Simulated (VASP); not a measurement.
A run of VASP 6.6.1:

Contents of INCAR:

```
  ALGO = Normal
  EDIFF = 1E-8
  ENCUT = 410
  GGA = CA
  GGA_COMPAT = False
  ISIF = 2
  ISMEAR = -1
  LASPH = True
  LCHARG = False
  LEFG = True
  LREAL = False
  LWAVE = False
  NBANDS = 21
  NELM = 120
  PREC = Accurate
  SIGMA = 0.05
```

Contents of KPOINTS:

```
k-points
0
Gamma
  10 10 10
```

POSCAR

```
Ge
1.0
   -0.0282877000      2.8146261500      2.8146261500
    2.8146261500     -0.0282877000      2.8146261500
    2.8146261500      2.8146261500     -0.0282877000
Ge
2
Direct
    0.5000000000      0.5000000000      0.5000000000
    0.7500000000      0.7500000000      0.7500000000
```

Potentials or basis: VASP PAW LDA potentials, release 64 (Ge_d).

Run with:

```sh
$ cat potpaw_LDA.64/Ge_d/POTCAR > POTCAR
$ mpirun -np 1 vasp_std > vasp.out
```

Hardware: 1 thread of Intel Xeon 8481C, on a shared host.

How long does it take, and how much memory?

It took 87 s on 1 thread of Intel Xeon 8481C, on a shared host, peak memory 0.18 GiB. Counts: scf iterations 13, k points 116.
